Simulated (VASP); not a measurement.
# Nb (Fm-3m) in VASP: notebook, part 2 of 2

VASP 6.6.1. The steps go on from the part before.

## (4) Single point, LDA, collinear spin

File INCAR:

```
PREC = Accurate
ENCUT = 500
EDIFF = 1E-6
ISMEAR = -1
SIGMA = 0.05
LREAL = False
LASPH = True
NELM = 200
ALGO = Normal
ISIF = 2
LWAVE = False
LCHARG = False
ISPIN = 2
MAGMOM = 1
LORBIT = 11
NUPDOWN = 1.0
LMAXMIX = 4
GGA = CA
NBANDS = 16
GGA_COMPAT = False
```

File KPOINTS:

```
Automatic mesh
0
Gamma
  13 13 13
```

File POSCAR:

```
Nb
1.0
    0.0000000000      2.1150000000      2.1150000000
    2.1150000000      0.0000000000      2.1150000000
    2.1150000000      2.1150000000      0.0000000000
Nb
1
Direct
    0.0000000000      0.0000000000      0.0000000000
```

Potentials or basis: VASP PAW LDA potentials, release 64 (Nb_sv).

The run is started by

```console
cat potpaw_LDA.64/Nb_sv/POTCAR > POTCAR
mpirun -np 1 vasp_std > vasp.out
```

OUTCAR:

```text
PREC = Accurate
   ENCUT = 500
   EDIFF = 1E-6
   ISMEAR = -1
   LREAL = False
   LASPH = True
   NELM = 200
   ISIF = 2
   ISPIN = 2
   LORBIT = 11
   NUPDOWN = 1.0
   GGA = CA

 ion  position               nearest neighbor table
   1  0.000  0.000  0.000-

  LATTYP: Found a face centered cubic cell.
 ALAT       =     4.2300000000

  Lattice vectors:

 A1 = (   0.0000000000,   2.1150000000,   2.1150000000)
 A2 = (   2.1150000000,   0.0000000000,   2.1150000000)
 A3 = (   2.1150000000,   2.1150000000,   0.0000000000)

Analysis of symmetry for initial positions (statically):
=====================================================================
 Subroutine PRICEL returns:
 Original cell was already a primitive cell.

 Routine SETGRP: Setting up the symmetry group for a
 face centered cubic supercell.

 Subroutine GETGRP returns: Found 48 space group operations
 (whereof 48 operations were pure point group operations)
 out of a pool of 48 trial point group operations.

The static configuration has the point symmetry O_h .

Analysis of symmetry for dynamics (positions and initial velocities):
=====================================================================
 Subroutine PRICEL returns:
 Original cell was already a primitive cell.

 Routine SETGRP: Setting up the symmetry group for a
 face centered cubic supercell.

 Subroutine GETGRP returns: Found 48 space group operations
 (whereof 48 operations were pure point group operations)
 out of a pool of 48 trial point group operations.

The dynamic configuration has the point symmetry O_h .

Analysis of structural, dynamic, and magnetic symmetry:
=====================================================================
 Subroutine PRICEL returns:
 Original cell was already a primitive cell.

 Routine SETGRP: Setting up the symmetry group for a
 face centered cubic supercell.

 Subroutine GETGRP returns: Found 48 space group operations
 (whereof 48 operations were pure point group operations)
 out of a pool of 48 trial point group operations.

The overall configuration has the point symmetry O_h .

 Subroutine INISYM returns: Found 48 space group operations
 (whereof 48 operations are pure point group operations),
 and found     1 'primitive' translations

----------------------------------------------------------------------------------------

                                     Primitive cell

  volume of cell :      18.9217

  direct lattice vectors                    reciprocal lattice vectors
     0.000000000  2.115000000  2.115000000    -0.236406619  0.236406619  0.236406619
     2.115000000  0.000000000  2.115000000     0.236406619 -0.236406619  0.236406619
     2.115000000  2.115000000  0.000000000     0.236406619  0.236406619 -0.236406619

  length of vectors
     2.991061684  2.991061684  2.991061684     0.409468276  0.409468276  0.409468276

  position of ions in fractional coordinates (direct lattice)
     0.000000000  0.000000000  0.000000000

  ion indices of the primitive-cell ions
   primitive index   ion index
                 1           1

----------------------------------------------------------------------------------------

 KPOINTS: Automatic mesh
[... 48 lines left out ...]
  0.461538  0.153846  0.000000     24.000000
 [... further k-points ...]
   k-points           NKPTS =     84   k-points in BZ     NKDIM =     84   number of bands    NBANDS=     16
   number of dos      NEDOS =    301   number of ions     NIONS =      1
   total plane-waves  NPLWV =  13824
   dimension x,y,z NGX =    24 NGY =   24 NGZ =   24
   dimension x,y,z NGXF=    48 NGYF=   48 NGZF=   48
   ions per type =               1
   NGX,Y,Z   is equivalent  to a cutoff of  13.34, 13.34, 13.34 a.u.
   NGXF,Y,Z  is equivalent  to a cutoff of  26.68, 26.68, 26.68 a.u.
 SYSTEM =  unknown system
   PREC   = accura    normal or accurate (medium, high low for compatibility)
   ISTART =      0    job   : 0-new  1-cont  2-samecut
   ICHARG =      2    charge: 1-file 2-atom 10-const
   ISPIN  =      2    spin polarized calculation?
   LNONCOLLINEAR =      F non collinear calculations
   LSORBIT =      F    spin-orbit coupling
   LASPH  =      T    aspherical Exc in radial PAW
   ENCUT  =  500.0 eV  36.75 Ry    6.06 a.u.   5.45  5.45  5.45*2*pi/ulx,y,z
   NELM   =    200;   NELMIN=  2; NELMDL= -5     # of ELM steps
   EDIFF  = 0.1E-05   stopping-criterion for ELM
   LREAL  =      F    real-space projection
   EDIFFG = 0.1E-04   stopping-criterion for IOM
   NSW    =      0    number of steps for IOM
   IBRION =     -1    ionic relax: 0-MD 1-quasi-New 2-CG
   NFREE  =      0    steps in history (QN), initial steepest desc. (CG)
   ISIF   =      2    stress and relaxation
   ISYM   =      2    0-nonsym 1-usesym 2-fastsym
   POTIM  = 0.5000    time-step for ionic-motion
   TEBEG  =    0.0;   TEEND  =   0.0 temperature during run
   PSTRESS=    0.0 pullay stress
   NELECT =      13.0000    total number of electrons
   NUPDOWN=       1.0000    fix difference up-down
   EMIN   =  10.00;   EMAX   =-10.00  energy-range for DOS
   EFERMI =   0.00;   METHOD = LEGACY
   ISMEAR =    -1;   SIGMA  =   0.05  broadening in eV -4-tet -1-fermi 0-gaus
   EFERMI_NEDOS =   21; number of points for ismear=-14 and -15
   IALGO  =     38    algorithm
   IMIX   =      4    mixing-type and parameters
     AMIX     =   0.40;   BMIX     =  1.00
     AMIX_MAG =   1.60;   BMIX_MAG =  1.00
  volume/ion in A,a.u.               =      18.92       127.69
  Fermi-wavevector in a.u.,A,eV,Ry     =   1.444560  2.729823 28.392005  2.086754
  Thomas-Fermi vector in A             =   2.562841
   LORBIT       =     11    0 simple, 1 ext, 2 COOP (PROOUT), +10 PAW based schemes
   GGA     = CA    functional components
   LHFCALC =     F    Hartree Fock is set to
   AEXX    =    0.0000 exact exchange contribution
   IVDW    =     0    specifies the selected vdW correction
   LEPSILON=     F    determine dielectric tensor
   LRPA    =     F    only Hartree local field effects (RPA)
 spin polarized calculation
  energy-cutoff  :      500.00
  volume of cell :       18.92
 maximum number of plane-waves:       531
 NGX is ok and might be reduce to    24

 number of electron      13.0000001 magnetization       1.0000000

 Free energy of the ion-electron system (eV)
  ---------------------------------------------------
  ext. energy  EPLUGINS =         0.00000000
  ---------------------------------------------------
  free energy    TOTEN  =       -10.66862741 eV

  energy without entropy =      -10.65617285  energy(sigma->0) =      -10.66240013

 E-fermi :  10.2769     XC(G=0): -12.4482

 val. band max:       11.0287775530   @ k =  -0.2308   0.0769   0.0000
 cond. band min:      10.2840245063   @ k =   0.2308   0.0000   0.0000
 fundamental gap:     -0.7447530467
 Fermi energy:        11.0361700962

 spin component 1

 k-point     1 :       0.0000    0.0000    0.0000
  band No.  band energies     occupation
      1     -43.9516      1.00000
      2     -19.5308      1.00000
      3     -19.5308      1.00000
      4     -19.5308      1.00000
      5       4.2209      1.00000
      6      10.5096      0.99997
[... 435 lines left out ...]
      5       7.2217      1.00000
      6       9.4369      1.00000
[... 8 lines left out ...]
     15      33.8985      0.00000
     16      35.8155      0.00000

 [... further k-points ...]

 spin component 2

 k-point     1 :       0.0000    0.0000    0.0000
  band No.  band energies     occupation
      1     -43.5489      1.00000
      2     -19.0965      1.00000
      3     -19.0965      1.00000
      4     -19.0965      1.00000
      5       4.7617      1.00000
      6      11.0656      0.00000
[... 435 lines left out ...]
      5       7.7858      1.00000
      6       9.9367      0.99889
[... 8 lines left out ...]
     15      34.4180      0.00000
     16      36.3513      0.00000

 [... further k-points ...]
[... 5 lines left out ...]
  --------------------------------------------------------------------------------------
  -------------------------------------------------------------------------------------
  Total       -1.0395720     -1.0395720     -1.0395720      0.0000000     -0.0000000      0.0000000
  in kB      -88.0245988    -88.0245988    -88.0245988      0.0000000     -0.0000000      0.0000000
  external PRESSURE =     -88.0245988 kB  Pullay stress =       0.0000000 kB

 VOLUME and BASIS-vectors are now :
 -----------------------------------------------------------------------------
  energy-cutoff  :      500.00
  volume of cell :       18.92
      direct lattice vectors                 reciprocal lattice vectors
     0.000000000  2.115000000  2.115000000    -0.236406619  0.236406619  0.236406619
     2.115000000  0.000000000  2.115000000     0.236406619 -0.236406619  0.236406619
     2.115000000  2.115000000  0.000000000     0.236406619  0.236406619 -0.236406619

 POSITION                                       TOTAL-FORCE (eV/Angst)
 -----------------------------------------------------------------------------------
      0.00000      0.00000      0.00000        -0.000000      0.000000     -0.000000
 -----------------------------------------------------------------------------------
    total drift:                                0.000000     -0.000000     -0.000000

  FREE ENERGIE OF THE ION-ELECTRON SYSTEM (eV)
  ---------------------------------------------------
  free  energy   TOTEN  =       -10.6686274094 eV

  energy  without entropy=      -10.6561728496  energy(sigma->0) =      -10.66240013

 total charge

# of ion       s       p       d       tot
------------------------------------------
    1        2.223   5.994   2.461  10.678

 magnetization (x)

# of ion       s       p       d       tot
------------------------------------------
    1        0.013   0.043   0.603   0.659
```

stdout:

```text
POSCAR found type information on POSCAR Nb
 POSCAR found :  1 types and       1 ions
 scaLAPACK will be used
 LDA part: xc-table for (Slater(with rela. corr.)+CA(PZ))
 , standard interpolation
 POSCAR, INCAR and KPOINTS ok, starting setup
 FFT: planning ... GRIDC
 FFT: planning ... GRID_SOFT
 FFT: planning ... GRID
 WAVECAR not read
 entering main loop
```

Wall time 31 s (1 thread of Intel Xeon 8481C, shared host); peak memory 0.16 GiB.

Results:

| Item | Value |
| --- | --- |
| Free energy | -10.6686 eV |
| Pressure | -8.8 GPa |
| Net moment | 1.00 μB per cell |
| Site moments | Nb +0.66 μB |
| Valence electrons inside the program's atomic spheres | Nb 10.68 |

Caveat: the cell stands under tension; the total moment is fixed, so each spin has its own Fermi level and the state may be an excited one.

## (5) Single point, LDA, collinear spin

File INCAR:

```
SYSTEM = Nb
PREC = Accurate
ENCUT = 500
EDIFF = 1E-6
ISMEAR = -1
SIGMA = 0.05
LREAL = .False.
LASPH = .True.
NELM = 200
ALGO = Normal
ISIF = 2
LWAVE = .False.
LCHARG = .True.
ISPIN = 2
MAGMOM = 0.35
LORBIT = 11
NUPDOWN = 0.35
LMAXMIX = 4
GGA = CA
LELF = .True.
LVHAR = .True.
NBANDS = 16
GGA_COMPAT = .False.
```

File KPOINTS:

```
regular mesh
0
Gamma
  13 13 13
  0 0 0
```

POSCAR is that of step 4.

The run is started by

```console
cat potpaw_LDA.64/Nb_sv/POTCAR > POTCAR
mpirun -np 1 vasp_std > vasp.out
```

Wall time 27 s (1 thread of Intel Xeon 8481C, shared host); peak memory 0.16 GiB.

It converged, with:

| Quantity | Value |
| --- | --- |
| Free energy | -10.8324 eV |
| Pressure | -10.6 GPa |
| Net moment | 0.35 μB per cell |
| Site moments | Nb +0.23 μB |
| Valence electrons inside the program's atomic spheres | Nb 10.66 |

Caveat: the cell stands under tension; the total moment is fixed, so each spin has its own Fermi level and the state may be an excited one.

## (6) Overview

| fixed moment (μB) | pressure (GPa) | moment (μB) |
| --- | --- | --- |
| 0.75 | -9.8 | 0.75 |
| 0.5 | -10.5 | 0.50 |
| 1.0 | -8.8 | 1.00 |
| 0.35 | -10.6 | 0.35 |

Alike in all rows: task single point; level LDA; potentials or basis VASP PAW LDA potentials, release 64 (Nb_sv); spin collinear; cell as given; k mesh 13 × 13 × 13; cutoff (eV) 500; smearing fermi-dirac 0.05 eV.

Caveats: the cell stands under tension; the total moment is fixed, so each spin has its own Fermi level and the state may be an excited one.

Total energies depend on the potentials used, so only differences within one code and one set of settings carry meaning.
